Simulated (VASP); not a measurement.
# BP (F-43m) in VASP: single point with r2SCAN

Aim: the single point of BP with r2SCAN.

Program: VASP 6.6.1. These are calculated values, not measurements. Logs are shortened: lines on timing, memory, paths and dates and some standing lists are left out, and cuts for length are marked.

### 1 The cell of the first run

Symmetry: F-43m, No. 216, cubic system. Conventional cell: a = 4.536 Å, b = 4.536 Å, c = 4.536 Å, α = 90.00°, β = 90.00°, γ = 90.00°. B (site symmetry -43m) has 4 P at 1.96 Å within 2.6 Å. Within 2.6 Å of P (site symmetry -43m) lie 4 B at 1.96 Å.

### 2 Single point, r2SCAN

Input file POSCAR:

```
BP
1.0
    0.0000000000      2.2681872110      2.2681872110
    2.2681872110      0.0000000000      2.2681872110
    2.2681872110      2.2681872110      0.0000000000
B P
1 1
Direct
    0.0000000000      0.0000000000      0.0000000000
    0.7500000000      0.7500000000      0.7500000000
```

Input file INCAR.step1:

```
PREC = Accurate ; ENCUT = 550
ISMEAR = 0 ; SIGMA = 0.02
LREAL = False ; LASPH = True
NELM = 120 ; NBANDS = 11
GGA = PE ; ALGO = Normal
EDIFF = 1E-5 ; LWAVE = True
LCHARG = False ; GGA_COMPAT = False
```

Input file INCAR.step2:

```
PREC = Accurate ; ENCUT = 550
EDIFF = 1E-6 ; ISMEAR = 0
SIGMA = 0.02 ; LREAL = False
LASPH = True ; NELM = 120
ALGO = Normal ; ISIF = 2
LWAVE = False ; LCHARG = False
METAGGA = R2SCAN ; LMIXTAU = True
NBANDS = 11 ; ISTART = 1
GGA_COMPAT = False
```

Input file KPOINTS:

```
Automatic mesh
0
Gamma
  10 10 10
```

Potentials or basis: VASP PAW PBE potentials, release 64 (B, P).

Command:

```sh
$ cat potpaw_PBE.64/B/POTCAR potpaw_PBE.64/P/POTCAR > POTCAR
$ cp INCAR.step1 INCAR
$ mpirun -np 1 vasp_std > vasp.out
$ cp INCAR.step2 INCAR
$ mpirun -np 1 vasp_std > vasp.out
```

OUTCAR:

```text
PREC = Accurate
   ENCUT = 550
   EDIFF = 1E-6
   ISMEAR = 0
   LREAL = False
   LASPH = True
   NELM = 120
   ISIF = 2
   METAGGA = R2SCAN
   ISTART = 1

 ion  position               nearest neighbor table
   1  0.000  0.000  0.000-   2 1.96   2 1.96   2 1.96   2 1.96
   2  0.750  0.750  0.750-   1 1.96   1 1.96   1 1.96   1 1.96

  LATTYP: Found a face centered cubic cell.
 ALAT       =     4.5363744220

  Lattice vectors:

 A1 = (   0.0000000000,   2.2681872110,   2.2681872110)
 A2 = (   2.2681872110,   0.0000000000,   2.2681872110)
 A3 = (   2.2681872110,   2.2681872110,   0.0000000000)

Analysis of symmetry for initial positions (statically):
=====================================================================
 Subroutine PRICEL returns:
 Original cell was already a primitive cell.

 Routine SETGRP: Setting up the symmetry group for a
 face centered cubic supercell.

 Subroutine GETGRP returns: Found 24 space group operations
 (whereof 24 operations were pure point group operations)
 out of a pool of 48 trial point group operations.

The static configuration has the point symmetry T_d .

Analysis of symmetry for dynamics (positions and initial velocities):
=====================================================================
 Subroutine PRICEL returns:
 Original cell was already a primitive cell.

 Routine SETGRP: Setting up the symmetry group for a
 face centered cubic supercell.

 Subroutine GETGRP returns: Found 24 space group operations
 (whereof 24 operations were pure point group operations)
 out of a pool of 48 trial point group operations.

The dynamic configuration has the point symmetry T_d .

 Subroutine INISYM returns: Found 24 space group operations
 (whereof 24 operations are pure point group operations),
 and found     1 'primitive' translations

----------------------------------------------------------------------------------------

                                     Primitive cell

  volume of cell :      23.3382

  direct lattice vectors                    reciprocal lattice vectors
     0.000000000  2.268187211  2.268187211    -0.220440358  0.220440358  0.220440358
     2.268187211  0.000000000  2.268187211     0.220440358 -0.220440358  0.220440358
     2.268187211  2.268187211  0.000000000     0.220440358  0.220440358 -0.220440358

  length of vectors
     3.207701116  3.207701116  3.207701116     0.381813899  0.381813899  0.381813899

  position of ions in fractional coordinates (direct lattice)
     0.000000000  0.000000000  0.000000000
     0.750000000  0.750000000  0.750000000
[... 86 lines left out ...]
   TEBEG  =    0.0;   TEEND  =   0.0 temperature during run
   PSTRESS=    0.0 pullay stress
   NELECT =       8.0000    total number of electrons
   NUPDOWN=      -1.0000    fix difference up-down
   EMIN   =  10.00;   EMAX   =-10.00  energy-range for DOS
   EFERMI =   0.00;   METHOD = LEGACY
   ISMEAR =     0;   SIGMA  =   0.02  broadening in eV -4-tet -1-fermi 0-gaus
   EFERMI_NEDOS =   21; number of points for ismear=-14 and -15
   IALGO  =     38    algorithm
   IMIX   =      4    mixing-type and parameters
     AMIX     =   0.40;   BMIX     =  1.00
     AMIX_MAG =   1.60;   BMIX_MAG =  1.00
  volume/ion in A,a.u.               =      11.67        78.75
  Fermi-wavevector in a.u.,A,eV,Ry     =   1.145731  2.165117 17.860356  1.312699
  Thomas-Fermi vector in A             =   2.282418
   LORBIT       =      0    0 simple, 1 ext, 2 COOP (PROOUT), +10 PAW based schemes
   METAGGA = R2SCAN    functional components
   LHFCALC =     F    Hartree Fock is set to
   AEXX    =    0.0000 exact exchange contribution
   IVDW    =     0    specifies the selected vdW correction
   LEPSILON=     F    determine dielectric tensor
   LRPA    =     F    only Hartree local field effects (RPA)
 non-spin polarized calculation
 Gauss-broadening in eV      SIGMA  =   0.02
  energy-cutoff  :      550.00
  volume of cell :       23.34
 maximum number of plane-waves:       701
 NGX is ok and might be reduce to    28

 number of electron       8.0000000 magnetization

 Free energy of the ion-electron system (eV)
  ---------------------------------------------------
  ext. energy  EPLUGINS =         0.00000000
  ---------------------------------------------------
  free energy    TOTEN  =       -17.31236367 eV

  energy without entropy =      -17.31236367  energy(sigma->0) =      -17.31236367

 E-fermi :   7.5269     XC(G=0): -11.5057

 val. band max:        7.4013515178   @ k =   0.0000   0.0000   0.0000
 cond. band min:       8.8469186212   @ k =   0.4000   0.4000   0.0000
 fundamental gap:      1.4455671034
 Fermi energy:         7.5269480119

 k-point     1 :       0.0000    0.0000    0.0000
  band No.  band energies     occupation
      1      -8.8675      2.00000
      2       7.4014      2.00000
      3       7.4014      2.00000
      4       7.4014      2.00000
      5      11.0437      0.00000
      6      11.0437      0.00000
      7      11.0437      0.00000
      8      15.4293      0.00000
      9      19.8142      0.00000
     10      20.0517      0.00000
     11      20.0517      0.00000
[... 309 lines left out ...]
 k-point    24 :       0.4000    0.3000    0.0000
  band No.  band energies     occupation
      1      -5.7685      2.00000
      2       0.8767      2.00000
      3       3.1405      2.00000
      4       3.6858      2.00000
      5       9.4423      0.00000
      6      11.3507      0.00000
      7      17.5597      0.00000
      8      17.5679      0.00000
      9      22.4555      0.00000
     10      23.4380      0.00000
     11      25.5634      0.00000

 [... further k-points ...]

------------------------ aborting loop because EDIFF is reached ----------------------------------------

  FORCE on cell =-STRESS in cart. coord.  units (eV):
  Direction    XX          YY          ZZ          XY          YZ          ZX
  --------------------------------------------------------------------------------------
  -------------------------------------------------------------------------------------
  Total       -0.0723736     -0.0723736     -0.0723736      0.0000000      0.0000000      0.0000000
  in kB       -4.9684867     -4.9684867     -4.9684867      0.0000000      0.0000000      0.0000000
  external PRESSURE =      -4.9684867 kB  Pullay stress =       0.0000000 kB

 VOLUME and BASIS-vectors are now :
 -----------------------------------------------------------------------------
  energy-cutoff  :      550.00
  volume of cell :       23.34
      direct lattice vectors                 reciprocal lattice vectors
     0.000000000  2.268187211  2.268187211    -0.220440358  0.220440358  0.220440358
     2.268187211  0.000000000  2.268187211     0.220440358 -0.220440358  0.220440358
     2.268187211  2.268187211  0.000000000     0.220440358  0.220440358 -0.220440358

 POSITION                                       TOTAL-FORCE (eV/Angst)
 -----------------------------------------------------------------------------------
      0.00000      0.00000      0.00000        -0.000000     -0.000000     -0.000000
      3.40228      3.40228      3.40228         0.000000      0.000000      0.000000
 -----------------------------------------------------------------------------------
    total drift:                                0.000000      0.000000      0.000000

  FREE ENERGIE OF THE ION-ELECTRON SYSTEM (eV)
  ---------------------------------------------------
  free  energy   TOTEN  =       -17.3123636670 eV

  energy  without entropy=      -17.3123636670  energy(sigma->0) =      -17.31236367
```

OSZICAR.step1:

```text
N       E                     dE             d eps       ncg     rms          rms(c)
DAV:   1     0.113375053264E+02    0.11338E+02   -0.40768E+03  1034   0.690E+02
DAV:   2    -0.129370932766E+02   -0.24275E+02   -0.23144E+02  1354   0.115E+02
DAV:   3    -0.136377443523E+02   -0.70065E+00   -0.69807E+00  1334   0.169E+01
DAV:   4    -0.136408083528E+02   -0.30640E-02   -0.30633E-02  1168   0.125E+00
DAV:   5    -0.136408234750E+02   -0.15122E-04   -0.15122E-04  1284   0.920E-02    0.721E+00
DAV:   6    -0.130293859166E+02    0.61144E+00   -0.13928E+00  1163   0.511E+00    0.389E+00
DAV:   7    -0.129382375218E+02    0.91148E-01   -0.23467E-01  1277   0.241E+00    0.133E+00
DAV:   8    -0.129304092710E+02    0.78283E-02   -0.26731E-02  1218   0.937E-01    0.193E-01
DAV:   9    -0.129307324249E+02   -0.32315E-03   -0.72025E-04  1210   0.181E-01    0.123E-01
DAV:  10    -0.129309285946E+02   -0.19617E-03   -0.24708E-04  1154   0.989E-02    0.282E-02
DAV:  11    -0.129309392431E+02   -0.10648E-04   -0.11502E-05  1271   0.224E-02    0.333E-02
DAV:  12    -0.129309402389E+02   -0.99580E-06   -0.45074E-06   577   0.106E-02
   1 F= -.12930940E+02 E0= -.12930940E+02  d E =-.187461E-24
```

It used 60 s of CPU time on 1 thread of Intel Xeon 8481C, with other jobs on the host.

What came out:

| Quantity | Value |
| --- | --- |
| Free energy | -17.3124 eV |
| Pressure | -0.5 GPa |
| Band gap on the k mesh | 1.45 eV (least direct gap 3.64 eV) |

Caveat: the PAW data sets were made with another functional, which shifts forces and pressure a little. A k mesh can miss the band edges.
